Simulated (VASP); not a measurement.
# Ir (P6_3/mmc) in VASP: a series of runs

The runs below take Ir through single point, with r2SCAN.

Program: VASP 6.6.1. These are calculated values, not measurements. Logs are shortened: lines on timing, memory, paths and dates and some standing lists are left out, and cuts for length are marked.

## (1) The cell of the first run

Symmetry: P6_3/mmc, No. 194, hexagonal system. The conventional cell has a = 2.719 Å, b = 2.719 Å, c = 4.410 Å, α = 90.00°, β = 90.00°, γ = 120.00°. Within 3.6 Å of Ir (site symmetry -6m2) lie 12 Ir at 2.71 to 2.72 Å.

This isn't the form of Ir at room conditions, which is fcc.

## (2) Single point, r2SCAN

Contents of POSCAR:

```
Ir
1.0
    2.7191265736      0.0000000029      0.0000000000
   -1.3595632893      2.3548326874      0.0000000000
    0.0000000000      0.0000000000      4.4097701484
Ir
2
Direct
    0.6666666667      0.3333333333      0.7500000000
    0.3333333333      0.6666666667      0.2500000000
```

Contents of INCAR.step1:

```
SYSTEM = Ir
  ALGO = Normal
  EDIFF = 1E-4
  ENCUT = 520
  GGA = PE
  ISMEAR = 1
  LASPH = .True.
  LCHARG = .False.
  LREAL = .False.
  LWAVE = .True.
  NBANDS = 16
  NELM = 100
  PREC = Accurate
  SIGMA = 0.1
```

Contents of INCAR.step2:

```
SYSTEM = Ir
  ALGO = Normal
  EDIFF = 1E-6
  ENCUT = 520
  ISIF = 2
  ISMEAR = 1
  ISTART = 1
  LASPH = .True.
  LCHARG = .False.
  LMIXTAU = .True.
  LREAL = .False.
  LWAVE = .False.
  METAGGA = R2SCAN
  NBANDS = 16
  NELM = 100
  PREC = Accurate
  SIGMA = 0.1
```

Contents of KPOINTS:

```
k-points
0
Gamma
  14 14 8
  0 0 0
```

Potentials or basis: VASP PAW PBE potentials, release 64 (Ir).

Command:

```
$ cat potpaw_PBE.64/Ir/POTCAR > POTCAR
$ cp INCAR.step1 INCAR
$ mpirun -np 1 vasp_std > vasp.out
$ cp INCAR.step2 INCAR
$ mpirun -np 1 vasp_std > vasp.out
```

OUTCAR:

```text
SYSTEM = Ir
   EDIFF = 1E-6
   ENCUT = 520
   ISIF = 2
   ISMEAR = 1
   ISTART = 1
   LASPH = .True.
   LREAL = .False.
   METAGGA = R2SCAN
   NELM = 100
   PREC = Accurate

 ion  position               nearest neighbor table
   1  0.667  0.333  0.750-   2 2.71   2 2.71   2 2.71   2 2.71   2 2.71   2 2.71
   2  0.333  0.667  0.250-   1 2.71   1 2.71   1 2.71   1 2.71   1 2.71   1 2.71

  LATTYP: Found a hexagonal cell.
 ALAT       =     2.7191265736
 C/A-ratio  =     1.6217597927

  Lattice vectors:

 A1 = (   2.7191265736,   0.0000000029,   0.0000000000)
 A2 = (  -1.3595632893,   2.3548326874,   0.0000000000)
 A3 = (   0.0000000000,   0.0000000000,   4.4097701484)

Analysis of symmetry for initial positions (statically):
=====================================================================
 Subroutine PRICEL returns:
 Original cell was already a primitive cell.

 Routine SETGRP: Setting up the symmetry group for a
 hexagonal supercell.

 Subroutine GETGRP returns: Found 24 space group operations
 (whereof 12 operations were pure point group operations)
 out of a pool of 24 trial point group operations.

The static configuration has the point symmetry D_3d.
 The point group associated with its full space group is D_6h.

Analysis of symmetry for dynamics (positions and initial velocities):
=====================================================================
 Subroutine PRICEL returns:
 Original cell was already a primitive cell.

 Routine SETGRP: Setting up the symmetry group for a
 hexagonal supercell.

 Subroutine GETGRP returns: Found 24 space group operations
 (whereof 12 operations were pure point group operations)
 out of a pool of 24 trial point group operations.

The dynamic configuration has the point symmetry D_3d.
 The point group associated with its full space group is D_6h.

 Subroutine INISYM returns: Found 24 space group operations
 (whereof 12 operations are pure point group operations),
 and found     1 'primitive' translations

----------------------------------------------------------------------------------------

                                     Primitive cell

  volume of cell :      28.2361

  direct lattice vectors                    reciprocal lattice vectors
     2.719126574  0.000000003  0.000000000     0.367765153  0.212329310  0.000000000
    -1.359563289  2.354832687  0.000000000    -0.000000000  0.424658620  0.000000000
     0.000000000  0.000000000  4.409770148     0.000000000  0.000000000  0.226769189

  length of vectors
     2.719126574  2.719126574  4.409770148     0.424658620  0.424658620  0.226769189

  position of ions in fractional coordinates (direct lattice)
     0.666666667  0.333333333  0.750000000
     0.333333333  0.666666667  0.250000000

  ion indices of the primitive-cell ions
   primitive index   ion index
                 1           1
                 2           2

----------------------------------------------------------------------------------------

 KPOINTS: k-points

Automatic generation of k-mesh.
 Grid dimensions read from file:
 generate k-points for:   14   14    8

 Generating k-lattice:

  Cartesian coordinates                     Fractional coordinates (reciprocal lattice)
     0.026268939  0.015166379  0.000000000     0.071428571  0.000000000  0.000000000
    -0.000000000  0.030332759  0.000000000     0.000000000  0.071428571  0.000000000
     0.000000000  0.000000000  0.028346149     0.000000000  0.000000000  0.125000000

  Length of vectors
     0.030332759  0.030332759  0.028346149

  Shift w.r.t. Gamma in fractional coordinates (k-lattice)
     0.000000000  0.000000000  0.000000000

 Subroutine IBZKPT returns following result:
 ===========================================

 Found    120 irreducible k-points:

 Following reciprocal coordinates:
            Coordinates               Weight
  0.000000  0.000000  0.000000      1.000000
  0.071429 -0.000000  0.000000      6.000000
  0.142857 -0.000000  0.000000      6.000000
  0.214286 -0.000000  0.000000      6.000000
  0.285714 -0.000000  0.000000      6.000000
  0.357143 -0.000000  0.000000      6.000000
[... 16 lines left out ...]
  0.285714  0.285714  0.000000      6.000000
  0.357143  0.285714  0.000000      6.000000
 [... further k-points ...]
   k-points           NKPTS =    120   k-points in BZ     NKDIM =    120   number of bands    NBANDS=     16
   number of dos      NEDOS =    301   number of ions     NIONS =      2
   total plane-waves  NPLWV =  14400
   dimension x,y,z NGX =    20 NGY =   20 NGZ =   36
   dimension x,y,z NGXF=    40 NGYF=   40 NGZF=   72
   ions per type =               2
   NGX,Y,Z   is equivalent  to a cutoff of  12.23, 12.23, 13.57 a.u.
   NGXF,Y,Z  is equivalent  to a cutoff of  24.46, 24.46, 27.14 a.u.
 SYSTEM =  Ir
   PREC   = accura    normal or accurate (medium, high low for compatibility)
   ISTART =      1    job   : 0-new  1-cont  2-samecut
   ICHARG =      0    charge: 1-file 2-atom 10-const
   ISPIN  =      1    spin polarized calculation?
   LNONCOLLINEAR =      F non collinear calculations
   LSORBIT =      F    spin-orbit coupling
   LASPH  =      T    aspherical Exc in radial PAW
   ENCUT  =  520.0 eV  38.22 Ry    6.18 a.u.   5.06  5.06  8.20*2*pi/ulx,y,z
   NELM   =    100;   NELMIN=  2; NELMDL=  0     # of ELM steps
   EDIFF  = 0.1E-05   stopping-criterion for ELM
   LREAL  =      F    real-space projection
   EDIFFG = 0.1E-04   stopping-criterion for IOM
   NSW    =      0    number of steps for IOM
   IBRION =     -1    ionic relax: 0-MD 1-quasi-New 2-CG
   NFREE  =      0    steps in history (QN), initial steepest desc. (CG)
   ISIF   =      2    stress and relaxation
   ISYM   =      2    0-nonsym 1-usesym 2-fastsym
   POTIM  = 0.5000    time-step for ionic-motion
   TEBEG  =    0.0;   TEEND  =   0.0 temperature during run
   PSTRESS=    0.0 pullay stress
   NELECT =      18.0000    total number of electrons
   NUPDOWN=      -1.0000    fix difference up-down
   EMIN   =  10.00;   EMAX   =-10.00  energy-range for DOS
   EFERMI =   0.00;   METHOD = LEGACY
   ISMEAR =     1;   SIGMA  =   0.10  broadening in eV -4-tet -1-fermi 0-gaus
   EFERMI_NEDOS =   21; number of points for ismear=-14 and -15
   IALGO  =     38    algorithm
   IMIX   =      4    mixing-type and parameters
     AMIX     =   0.40;   BMIX     =  1.00
     AMIX_MAG =   1.60;   BMIX_MAG =  1.00
  volume/ion in A,a.u.               =      14.12        95.27
  Fermi-wavevector in a.u.,A,eV,Ry     =   1.408955  2.662539 27.009671  1.985155
  Thomas-Fermi vector in A             =   2.531060
   LORBIT       =      0    0 simple, 1 ext, 2 COOP (PROOUT), +10 PAW based schemes
   METAGGA = R2SCAN    functional components
   LHFCALC =     F    Hartree Fock is set to
   AEXX    =    0.0000 exact exchange contribution
   IVDW    =     0    specifies the selected vdW correction
   LEPSILON=     F    determine dielectric tensor
   LRPA    =     F    only Hartree local field effects (RPA)
 non-spin polarized calculation
 Methfessel and Paxton  Order N= 1 SIGMA  =   0.10
  energy-cutoff  :      520.00
  volume of cell :       28.24
 maximum number of plane-waves:       774
   NGX = 11   NGY = 11   NGZ = 17

 number of electron      18.0000000 magnetization

 Free energy of the ion-electron system (eV)
  ---------------------------------------------------
  ext. energy  EPLUGINS =         0.00000000
  ---------------------------------------------------
  free energy    TOTEN  =      -104.53983363 eV

  energy without entropy =     -104.53919799  energy(sigma->0) =     -104.53962175

 E-fermi :  10.3600     XC(G=0): -15.3498

 val. band max:       10.3587598358   @ k =   0.2857   0.0714   0.0000
 cond. band min:      10.3769491722   @ k =   0.1429   0.1429   0.3750
 fundamental gap:      0.0181893364
 Fermi energy:        10.3599965127

 k-point     1 :       0.0000    0.0000    0.0000
  band No.  band energies     occupation
      1      -1.3443      2.00000
      2       1.7912      2.00000
      3       6.2268      2.00000
      4       6.3335      2.00000
      5       6.3335      2.00000
      6       7.0174      2.00000
[... 8 lines left out ...]
     15      27.6540      0.00000
     16      28.7359      0.00000

 k-point     2 :       0.0714   -0.0000    0.0000
  band No.  band energies     occupation
      1      -1.1348      2.00000
      2       1.9775      2.00000
      3       5.8841      2.00000
      4       6.5099      2.00000
      5       6.6310      2.00000
      6       6.9066      2.00000
[... 8 lines left out ...]
     15      27.9260      0.00000
     16      29.0543      0.00000

 k-point     3 :       0.1429   -0.0000    0.0000
  band No.  band energies     occupation
      1      -0.5351      2.00000
      2       2.4706      2.00000
      3       5.4342      2.00000
      4       6.5596      2.00000
      5       6.6129      2.00000
      6       7.0260      2.00000
[... 8 lines left out ...]
     15      28.5311      0.00000
     16      29.2034      0.00000

 k-point     4 :       0.2143   -0.0000    0.0000
  band No.  band energies     occupation
      1       0.3572      2.00000
      2       2.9931      2.00000
      3       5.1481      2.00000
      4       5.4483      2.00000
      5       6.2535      2.00000
      6       6.9855      2.00000
[... 8 lines left out ...]
     15      27.9392      0.00000
     16      28.2113      0.00000

 k-point     5 :       0.2857   -0.0000    0.0000
  band No.  band energies     occupation
      1       1.3367      2.00000
      2       3.0636      2.00000
      3       4.4634      2.00000
      4       5.3454      2.00000
      5       6.2522      2.00000
      6       6.5982      2.00000
[... 8 lines left out ...]
     15      26.2027      0.00000
     16      26.6553      0.00000

 k-point     6 :       0.3571   -0.0000    0.0000
  band No.  band energies     occupation
      1       2.0810      2.00000
      2       2.7989      2.00000
      3       3.7308      2.00000
      4       5.7974      2.00000
      5       6.2865      2.00000
      6       6.7243      2.00000
[... 8 lines left out ...]
     15      24.3755      0.00000
     16      25.6546      0.00000

 k-point     7 :       0.4286   -0.0000    0.0000
  band No.  band energies     occupation
      1       2.3928      2.00000
      2       2.5790      2.00000
      3       3.2807      2.00000
      4       6.0865      2.00000
      5       6.4092      2.00000
      6       6.6620      2.00000
[... 8 lines left out ...]
     15      23.0020      0.00000
     16      23.8440      0.00000

 k-point     8 :       0.5000   -0.0000    0.0000
  band No.  band energies     occupation
      1       2.4002      2.00000
      2       2.5556      2.00000
      3       3.1290      2.00000
      4       6.0179      2.00000
      5       6.5975      2.00000
      6       6.7752      2.00000
[... 8 lines left out ...]
     15      22.2466      0.00000
     16      22.4696      0.00000

 k-point     9 :       0.0714    0.0714    0.0000
  band No.  band energies     occupation
      1      -0.7291      2.00000
      2       2.3232      2.00000
      3       5.5362      2.00000
      4       6.6980      2.00000
      5       6.8739      2.00000
      6       6.9040      2.00000
[... 8 lines left out ...]
     15      28.4141      0.00000
     16      29.2631      0.00000
[... 172 lines left out ...]
 k-point    19 :       0.4286    0.1429    0.0000
  band No.  band energies     occupation
      1       3.0104      2.00000
      2       3.1108      2.00000
      3       3.1806      2.00000
      4       5.8426      2.00000
      5       6.1165      2.00000
      6       6.4536      2.00000
[... 8 lines left out ...]
     15      22.2047      0.00000
     16      23.8489      0.00000

 k-point    20 :       0.2143    0.2143    0.0000
  band No.  band energies     occupation
      1       2.7945      2.00000
      2       3.8090      2.00000
      3       4.0827      2.00000
      4       4.2901      2.00000
      5       5.7454      2.00000
      6       6.6606      2.00000
[... 8 lines left out ...]
     15      21.1961      0.00000
     16      26.7124      0.00000

 k-point    21 :       0.2857    0.2143    0.0000
  band No.  band energies     occupation
      1       3.3868      2.00000
      2       3.4328      2.00000
      3       3.8613      2.00000
      4       4.8615      2.00000
      5       5.6655      2.00000
      6       6.6467      2.00000
[... 8 lines left out ...]
     15      21.8315      0.00000
     16      26.4361      0.00000

 k-point    22 :       0.3571    0.2143    0.0000
  band No.  band energies     occupation
      1       3.2326      2.00000
      2       3.5871      2.00000
      3       3.6785      2.00000
      4       5.4566      2.00000
      5       5.7293      2.00000
      6       6.3296      2.00000
[... 8 lines left out ...]
     15      23.1039      0.00000
     16      24.6085      0.00000

 k-point    23 :       0.2857    0.2857    0.0000
  band No.  band energies     occupation
      1       3.2638      2.00000
      2       3.8188      2.00000
      3       4.2499      2.00000
      4       4.8803      2.00000
      5       5.6767      2.00000
      6       6.2849      2.00000
[... 8 lines left out ...]
     15      23.5153      0.00000
     16      25.5558      0.00000

 k-point    24 :       0.3571    0.2857    0.0000
  band No.  band energies     occupation
      1       3.2054      2.00000
      2       4.0515      2.00000
      3       4.1542      2.00000
      4       5.0903      2.00000
      5       5.7871      2.00000
      6       6.0481      2.00000
[... 8 lines left out ...]
     15      24.4951      0.00000
     16      24.5916      0.00000

 [... further k-points ...]
[... 5 lines left out ...]
  --------------------------------------------------------------------------------------
  -------------------------------------------------------------------------------------
  Total        1.1503328      1.1503328      1.1870628      0.0000000      0.0000000      0.0000000
  in kB       65.2722619     65.2722619     67.3563962      0.0000000      0.0000000      0.0000000
  external PRESSURE =      65.9669734 kB  Pullay stress =       0.0000000 kB

 VOLUME and BASIS-vectors are now :
 -----------------------------------------------------------------------------
  energy-cutoff  :      520.00
  volume of cell :       28.24
      direct lattice vectors                 reciprocal lattice vectors
     2.719126574  0.000000003  0.000000000     0.367765153  0.212329310  0.000000000
    -1.359563289  2.354832687  0.000000000    -0.000000000  0.424658620  0.000000000
     0.000000000  0.000000000  4.409770148     0.000000000  0.000000000  0.226769189

 POSITION                                       TOTAL-FORCE (eV/Angst)
 -----------------------------------------------------------------------------------
      1.35956      0.78494      3.30733         0.000000      0.000000      0.000000
     -0.00000      1.56989      1.10244        -0.000000     -0.000000      0.000000
 -----------------------------------------------------------------------------------
    total drift:                                0.000000     -0.000000     -0.000000

  FREE ENERGIE OF THE ION-ELECTRON SYSTEM (eV)
  ---------------------------------------------------
  free  energy   TOTEN  =      -104.5398336345 eV

  energy  without entropy=     -104.5391979911  energy(sigma->0) =     -104.53962175
```

It took 2.6 min on 1 thread of AMD EPYC 7R13 (Zen 3), shared host; peak memory 0.15 GiB.

Results:

* Free energy: -104.5398 eV
* Pressure: 6.6 GPa
* Band gap on the k mesh: zero (bands 9 and 10 overlap by 3.47 eV)

Caveat: the cell stands under pressure; the PAW data sets were made with another functional, which shifts forces and pressure a little; spin-orbit coupling is left out, which moves the levels of the heavy elements.

## (3) Single point, r2SCAN

This run uses another cell than the first one, of 14.19 Å³/atom.

Contents of POSCAR:

```
Ir
1.0
    2.7238393934      0.0000000029      0.0000000000
   -1.3619196992      2.3589141091      0.0000000000
    0.0000000000      0.0000000000      4.4169011207
Ir
2
Direct
    0.6666666667      0.3333333333      0.7500000000
    0.3333333333      0.6666666667      0.2500000000
```

Contents of INCAR.step1:

```
SYSTEM = Ir
  PREC = Accurate
  ENCUT = 520
  ISMEAR = 1
  SIGMA = 0.1
  LREAL = .FALSE.
  LASPH = .TRUE.
  NELM = 100
  NBANDS = 16
  GGA = PE
  ALGO = Normal
  EDIFF = 1E-4
  LWAVE = .TRUE.
  LCHARG = .FALSE.
```

Contents of INCAR.step2:

```
SYSTEM = Ir
  PREC = Accurate
  ENCUT = 520
  EDIFF = 1E-6
  ISMEAR = 1
  SIGMA = 0.1
  LREAL = .FALSE.
  LASPH = .TRUE.
  NELM = 100
  ALGO = Normal
  ISIF = 2
  LWAVE = .FALSE.
  LCHARG = .FALSE.
  METAGGA = R2SCAN
  LMIXTAU = .TRUE.
  NBANDS = 16
  ISTART = 1
```

Contents of KPOINTS:

```
regular mesh
0
G
  14 14 8
  0 0 0
```

Potentials or basis: VASP PAW PBE potentials, release 64 (Ir).

Command:

```
$ cat potpaw_PBE.64/Ir/POTCAR > POTCAR
$ cp INCAR.step1 INCAR
$ mpirun -np 1 vasp_std > vasp.out
$ cp INCAR.step2 INCAR
$ mpirun -np 1 vasp_std > vasp.out
```

Wall time 2.8 min (1 thread of AMD EPYC 7R13 (Zen 3), shared host); peak memory 0.15 GiB.

The run converged. Its results:

| Property | Result |
| --- | --- |
| Free energy | -104.5449 eV |
| Pressure | 4.5 GPa |
| Band gap on the k mesh | zero (bands 9 and 10 overlap by 3.44 eV) |

Stress tensor (GPa, compression positive):
```
4.48 0.00 0.00
0.00 4.48 0.00
0.00 0.00 4.68
```

Levels at points of the mesh, in eV from the Fermi level:
| k point | band 5 | band 6 | band 7 | band 8 | band 9 | band 10 | band 11 | band 12 | band 13 | band 14 |
| --- | --- | --- | --- | --- | --- | --- | --- | --- | --- | --- |
| (0.00, 0.00, 0.00) | -3.99 | -3.32 | -3.32 | -2.49 | -2.49 | -0.80 | 0.27 | 0.27 | 7.44 | 15.11 |
| (0.50, 0.00, 0.00) | -3.73 | -3.56 | -3.11 | 0.73 | 0.98 | 1.16 | 3.08 | 4.62 | 8.70 | 10.74 |
| (0.00, 0.00, 0.50) | -4.13 | -4.13 | -4.13 | -4.13 | -0.51 | -0.51 | -0.51 | -0.51 | 14.39 | 14.39 |
| (0.50, 0.00, 0.50) | -2.23 | -2.23 | -0.99 | -0.99 | 0.98 | 0.98 | 2.11 | 2.11 | 8.08 | 8.08 |

Caveat: the cell stands under pressure; the PAW data sets were made with another functional, which shifts forces and pressure a little; spin-orbit coupling is left out, which moves the levels of the heavy elements.

[end of part 1 of 2]
